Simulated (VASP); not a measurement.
# MoSeS in VASP: single point with HSE06

Aim: the single point of MoSeS with HSE06.

All numbers are computed with VASP 6.6.1; they aren't measurements. Logs are shortened: lines on timing, memory, paths and dates and some standing lists are left out, and cuts for length are marked.

### 1 The cell of the first run

The cell holds a slab with vacuum, 3 atoms: a = 3.250 Å, b = 3.250 Å, c = 30.775 Å, α = 90.00°, β = 90.00°, γ = 120.00°.

### 2 Single point, HSE06

Input file POSCAR:

```
MoSeS
1.0
    3.2501245952      0.0000000000      0.0000000000
   -1.6250622976      2.8146904649      0.0000000000
    0.0000000000      0.0000000000     30.7751202832
Mo S Se
1 1 1
Direct
    0.3333333333      0.6666666667      0.2942617360
    0.6666666667      0.3333333333      0.3436289155
    0.6666666667      0.3333333333      0.2394414190
```

Input file INCAR.step1:

```
SYSTEM = MoSeS
  PREC = Accurate
  ENCUT = 400
  EDIFF = 1E-5
  ISMEAR = 0
  SIGMA = 0.01
  LREAL = .False.
  LASPH = .True.
  NELM = 120
  ALGO = Normal
  ISIF = 2
  LWAVE = .True.
  LCHARG = .False.
  LDIPOL = .True.
  IDIPOL = 3
  DIPOL = 0.5 0.5 0.292
  GGA = PE
  NBANDS = 20
  GGA_COMPAT = .False.
  NELMDL = -8
```

Input file INCAR.step2:

```
SYSTEM = MoSeS
  PREC = Accurate
  ENCUT = 400
  EDIFF = 1E-6
  ISMEAR = 0
  SIGMA = 0.01
  LREAL = .False.
  LASPH = .True.
  NELM = 120
  ALGO = Normal
  ISIF = 2
  LWAVE = .False.
  LCHARG = .False.
  LDIPOL = .True.
  IDIPOL = 3
  DIPOL = 0.5 0.5 0.292
  GGA = PE
  LHFCALC = .True.
  HFSCREEN = 0.2079
  PRECFOCK = Normal
  ISTART = 1
  NBANDS = 20
  GGA_COMPAT = .False.
```

Input file KPOINTS:

```
Automatic mesh
0
Gamma
  6 6 1
  0 0 0
```

Potentials or basis: VASP PAW PBE potentials, release 64 (Mo_sv, S, Se).

On the command line:

```sh
$ cat potpaw_PBE.64/Mo_sv/POTCAR potpaw_PBE.64/S/POTCAR potpaw_PBE.64/Se/POTCAR > POTCAR
$ cp INCAR.step1 INCAR
$ mpirun -np 1 vasp_std > vasp.out
$ cp INCAR.step2 INCAR
$ mpirun -np 1 vasp_std > vasp.out
```

OUTCAR:

```text
SYSTEM = MoSeS
   PREC = Accurate
   ENCUT = 400
   EDIFF = 1E-6
   ISMEAR = 0
   LREAL = .False.
   LASPH = .True.
   NELM = 120
   ISIF = 2
   GGA = PE
   LHFCALC = .True.
   HFSCREEN = 0.2079
   PRECFOCK = Normal
   ISTART = 1

 ion  position               nearest neighbor table
   1  0.333  0.667  0.294-   2 2.41   2 2.41   2 2.41   3 2.52   3 2.52   3 2.52
   2  0.667  0.333  0.344-   1 2.41   1 2.41   1 2.41
   3  0.667  0.333  0.239-   1 2.52   1 2.52   1 2.52

  LATTYP: Found a hexagonal cell.
 ALAT       =     3.2501245952
 C/A-ratio  =     9.4689047702

  Lattice vectors:

 A1 = (   3.2501245952,   0.0000000000,   0.0000000000)
 A2 = (  -1.6250622976,   2.8146904649,   0.0000000000)
 A3 = (   0.0000000000,   0.0000000000,  30.7751202832)

Analysis of symmetry for initial positions (statically):
=====================================================================
 Subroutine PRICEL returns:
 Original cell was already a primitive cell.

 Routine SETGRP: Setting up the symmetry group for a
 hexagonal supercell.

 Subroutine GETGRP returns: Found  6 space group operations
 (whereof  6 operations were pure point group operations)
 out of a pool of 24 trial point group operations.

The static configuration has the point symmetry C_3v.

Analysis of symmetry for dynamics (positions and initial velocities):
=====================================================================
 Subroutine PRICEL returns:
 Original cell was already a primitive cell.

 Routine SETGRP: Setting up the symmetry group for a
 hexagonal supercell.

 Subroutine GETGRP returns: Found  6 space group operations
 (whereof  6 operations were pure point group operations)
 out of a pool of 24 trial point group operations.

The dynamic configuration has the point symmetry C_3v.

 Subroutine INISYM returns: Found  6 space group operations
 (whereof  6 operations are pure point group operations),
 and found     1 'primitive' translations

----------------------------------------------------------------------------------------

                                     Primitive cell

  volume of cell :     281.5337

  direct lattice vectors                    reciprocal lattice vectors
     3.250124595  0.000000000  0.000000000     0.307680512  0.177639427  0.000000000
    -1.625062298  2.814690465  0.000000000     0.000000000  0.355278853  0.000000000
     0.000000000  0.000000000 30.775120283     0.000000000  0.000000000  0.032493780

  length of vectors
     3.250124595  3.250124595 30.775120283     0.355278853  0.355278853  0.032493780

  position of ions in fractional coordinates (direct lattice)
     0.333333333  0.666666667  0.294261736
     0.666666667  0.333333333  0.343628915
     0.666666667  0.333333333  0.239441419

  ion indices of the primitive-cell ions
   primitive index   ion index
                 1           1
                 2           2
                 3           3

----------------------------------------------------------------------------------------

 KPOINTS: Automatic mesh

Automatic generation of k-mesh.
 Grid dimensions read from file:
 generate k-points for:    6    6    1

 Generating k-lattice:

  Cartesian coordinates                     Fractional coordinates (reciprocal lattice)
     0.051280085  0.029606571  0.000000000     0.166666667 -0.000000000  0.000000000
     0.000000000  0.059213142  0.000000000     0.000000000  0.166666667  0.000000000
     0.000000000  0.000000000  0.032493780     0.000000000  0.000000000  1.000000000

  Length of vectors
     0.059213142  0.059213142  0.032493780

  Shift w.r.t. Gamma in fractional coordinates (k-lattice)
     0.000000000  0.000000000  0.000000000

 Subroutine IBZKPT returns following result:
 ===========================================

 Found      7 irreducible k-points:

 Following reciprocal coordinates:
            Coordinates               Weight
  0.000000  0.000000  0.000000      1.000000
  0.166667 -0.000000  0.000000      6.000000
  0.333333 -0.000000  0.000000      6.000000
  0.500000  0.000000  0.000000      3.000000
  0.166667  0.166667  0.000000      6.000000
  0.333333  0.166667  0.000000     12.000000
  0.333333  0.333333  0.000000      2.000000
   k-points           NKPTS =      7   k-points in BZ     NKDIM =     36   number of bands    NBANDS=     20
   number of dos      NEDOS =    301   number of ions     NIONS =      3
   total plane-waves  NPLWV = 120960
   dimension x,y,z NGX =    24 NGY =   24 NGZ =  210
   dimension x,y,z NGXF=    48 NGYF=   48 NGZF=  420
   ions per type =               1   1   1
   NGX,Y,Z   is equivalent  to a cutoff of  12.28, 12.28, 11.34 a.u.
   NGXF,Y,Z  is equivalent  to a cutoff of  24.55, 24.55, 22.69 a.u.
 SYSTEM =  MoSeS
   PREC   = accura    normal or accurate (medium, high low for compatibility)
   ISTART =      1    job   : 0-new  1-cont  2-samecut
   ICHARG =      0    charge: 1-file 2-atom 10-const
   ISPIN  =      1    spin polarized calculation?
   LNONCOLLINEAR =      F non collinear calculations
   LSORBIT =      F    spin-orbit coupling
   LASPH  =      T    aspherical Exc in radial PAW
   ENCUT  =  400.0 eV  29.40 Ry    5.42 a.u.   5.30  5.30 50.19*2*pi/ulx,y,z
   NELM   =    120;   NELMIN=  2; NELMDL=  0     # of ELM steps
   EDIFF  = 0.1E-05   stopping-criterion for ELM
   LREAL  =      F    real-space projection
   EDIFFG = 0.1E-04   stopping-criterion for IOM
   NSW    =      0    number of steps for IOM
   IBRION =     -1    ionic relax: 0-MD 1-quasi-New 2-CG
   NFREE  =      0    steps in history (QN), initial steepest desc. (CG)
   ISIF   =      2    stress and relaxation
   ISYM   =      3    0-nonsym 1-usesym 2-fastsym
   POTIM  = 0.5000    time-step for ionic-motion
   TEBEG  =    0.0;   TEEND  =   0.0 temperature during run
   PSTRESS=    0.0 pullay stress
   NELECT =      26.0000    total number of electrons
   NUPDOWN=      -1.0000    fix difference up-down
   EMIN   =  10.00;   EMAX   =-10.00  energy-range for DOS
   EFERMI =   0.00;   METHOD = LEGACY
   ISMEAR =     0;   SIGMA  =   0.01  broadening in eV -4-tet -1-fermi 0-gaus
   EFERMI_NEDOS =   21; number of points for ismear=-14 and -15
   IALGO  =     38    algorithm
   IMIX   =      1    mixing-type and parameters
     AMIX     =   0.40;   BMIX     =  1.00
     AMIX_MAG =   1.60;   BMIX_MAG =  1.00
  volume/ion in A,a.u.               =      93.84       633.29
  Fermi-wavevector in a.u.,A,eV,Ry     =   0.739984  1.398367  7.450233  0.547577
  Thomas-Fermi vector in A             =   1.834278
   LORBIT       =      0    0 simple, 1 ext, 2 COOP (PROOUT), +10 PAW based schemes
   GGA     = PE    functional components
   LHFCALC =     T    Hartree Fock is set to
   PRECFOCK=normal    Normal, Fast or Accurate (Low or Medium for compatibility)
   ENCUT4O =  -1.0   cutoff for four orbital integrals eV
   NKREDX  =     1    reduce k-point grid by
   NKREDY  =     1    reduce k-point grid by
   NKREDZ  =     1    reduce k-point grid by
   AEXX    =    0.2500 exact exchange contribution
   HFSCREEN=    0.2079 screening length (either q_TF or 0.3 A-1)
   HFSCREENC=   0.2079 screening length for correlation (either q_TF or 0.3 A-1)
   ENCUTFOCK=  -1.0 apply spherical cutoff to Coloumb kernel
   IVDW    =     0    specifies the selected vdW correction
   LEPSILON=     F    determine dielectric tensor
   LRPA    =     F    only Hartree local field effects (RPA)
 non-spin polarized calculation
 Gauss-broadening in eV      SIGMA  =   0.01
  energy-cutoff  :      400.00
  volume of cell :      281.53
 maximum number of plane-waves:      5155
 NGX is ok and might be reduce to    24
  NGX = 16; NGY = 16; NGZ =160

 number of electron      26.0000004 magnetization

 dipolmoment           0.000000      0.000000      0.036134 electrons x Angstroem

 Free energy of the ion-electron system (eV)
  ---------------------------------------------------
  ext. energy  EPLUGINS =         0.00000000
  ---------------------------------------------------
  free energy    TOTEN  =       -25.05749998 eV

  energy without entropy =      -25.05749998  energy(sigma->0) =      -25.05749998

 E-fermi :  -3.5280     XC(G=0):  -2.0771

 val. band max:       -3.6135671155   @ k =   0.3333   0.3333   0.0000
 cond. band min:      -1.6169783992   @ k =   0.3333   0.3333   0.0000
 fundamental gap:      1.9965887163
 Fermi energy:        -3.5280246551

 k-point     1 :       0.0000    0.0000    0.0000
  band No.  band energies     occupation
      1     -68.4702      2.00000
      2     -41.1982      2.00000
      3     -40.9832      2.00000
      4     -40.9832      2.00000
      5     -19.3478      2.00000
      6     -17.9319      2.00000
[... 12 lines left out ...]
     19       2.3588      0.00000
     20       2.5742      0.00000

 k-point     2 :       0.1667   -0.0000    0.0000
  band No.  band energies     occupation
      1     -68.4615      2.00000
      2     -41.1797      2.00000
      3     -41.0785      2.00000
      4     -41.0053      2.00000
      5     -18.9267      2.00000
      6     -17.7394      2.00000
[... 12 lines left out ...]
     19       2.9001      0.00000
     20       3.1319      0.00000

 k-point     3 :       0.3333   -0.0000    0.0000
  band No.  band energies     occupation
      1     -68.4439      2.00000
      2     -41.2646      2.00000
      3     -41.1420      2.00000
      4     -41.0490      2.00000
      5     -17.9320      2.00000
      6     -17.3021      2.00000
[... 12 lines left out ...]
     19       4.3787      0.00000
     20       4.4661      0.00000

 k-point     4 :       0.5000    0.0000    0.0000
  band No.  band energies     occupation
      1     -68.4351      2.00000
      2     -41.3561      2.00000
      3     -41.1230      2.00000
      4     -41.0708      2.00000
      5     -17.3039      2.00000
      6     -17.0478      2.00000
[... 12 lines left out ...]
     19       4.9671      0.00000
     20       5.1613      0.00000

 k-point     5 :       0.1667    0.1667    0.0000
  band No.  band energies     occupation
      1     -68.4483      2.00000
      2     -41.2010      2.00000
      3     -41.1515      2.00000
      4     -41.0559      2.00000
      5     -18.2097      2.00000
      6     -17.4170      2.00000
[... 12 lines left out ...]
     19       3.9431      0.00000
     20       4.0983      0.00000

 k-point     6 :       0.3333    0.1667    0.0000
  band No.  band energies     occupation
      1     -68.4351      2.00000
      2     -41.3086      2.00000
      3     -41.1231      2.00000
      4     -41.1188      2.00000
      5     -17.3304      2.00000
      6     -17.0362      2.00000
[... 12 lines left out ...]
     19       5.1512      0.00000
     20       5.7306      0.00000

 k-point     7 :       0.3333    0.3333    0.0000
  band No.  band energies     occupation
      1     -68.4308      2.00000
      2     -41.2556      2.00000
      3     -41.2290      2.00000
      4     -41.1138      2.00000
      5     -17.0065      2.00000
      6     -16.8797      2.00000
[... 12 lines left out ...]
     19       4.4684      0.00000
     20       6.6219      0.00000

------------------------ aborting loop because EDIFF is reached ----------------------------------------

 vacuum level on the upper side and lower side of the slab       (xc-potential included)         0.352        -0.350

  FORCE on cell =-STRESS in cart. coord.  units (eV):
  Direction    XX          YY          ZZ          XY          YZ          ZX
  --------------------------------------------------------------------------------------
  -------------------------------------------------------------------------------------
  Total       -1.4566301     -1.4566301     -1.1110252      0.0000000     -0.0000000      0.0000000
  in kB       -8.2895212     -8.2895212     -6.3227219      0.0000000     -0.0000000      0.0000000
  external PRESSURE =      -7.6339214 kB  Pullay stress =       0.0000000 kB

 VOLUME and BASIS-vectors are now :
 -----------------------------------------------------------------------------
  energy-cutoff  :      400.00
  volume of cell :      281.53
      direct lattice vectors                 reciprocal lattice vectors
     3.250124595  0.000000000  0.000000000     0.307680512  0.177639427  0.000000000
    -1.625062298  2.814690465  0.000000000     0.000000000  0.355278853  0.000000000
     0.000000000  0.000000000 30.775120283     0.000000000  0.000000000  0.032493780

 POSITION                                       TOTAL-FORCE (eV/Angst)
 -----------------------------------------------------------------------------------
     -0.00000      1.87646      9.05594         0.000000     -0.000000      0.011083
      1.62506      0.93823     10.57522        -0.000000      0.000000     -0.312448
      1.62506      0.93823      7.36884         0.000000      0.000000      0.301365
 -----------------------------------------------------------------------------------
    total drift:                                0.000000     -0.000000      0.000240

  FREE ENERGIE OF THE ION-ELECTRON SYSTEM (eV)
  ---------------------------------------------------
  free  energy   TOTEN  =       -25.0574999834 eV

  energy  without entropy=      -25.0574999834  energy(sigma->0) =      -25.05749998

 vacuum level on the upper side and lower side of the slab         2.794         2.079
```

Wall time 39 min (1 thread of AMD EPYC 7R43 (Zen 3), shared host); peak memory 0.43 GiB.

What came out:

| Property | Result |
| --- | --- |
| Free energy | -25.0575 eV |
| Largest force | 0.312 eV/Å |
| Band gap on the k mesh | 2.00 eV |

Forces in eV/Å, atoms in the order of the input:
```
Mo   0.000  0.000  0.011
S    0.000  0.000 -0.312
Se   0.000  0.000  0.301
```

Levels at points of the mesh, in eV from the valence-band top:
```csv
k point,band 10,band 11,band 12,band 13,band 14,band 15,band 16,band 17
"(0.00, 0.00, 0.00)",-2.15,-1.41,-1.41,-0.01,3.52,3.52,3.87,3.87
"(0.50, 0.00, 0.00)",-3.42,-2.16,-0.98,-0.77,2.68,3.17,4.54,5.11
```

Caveat: the PAW data sets were made with another functional, which shifts forces and pressure a little.
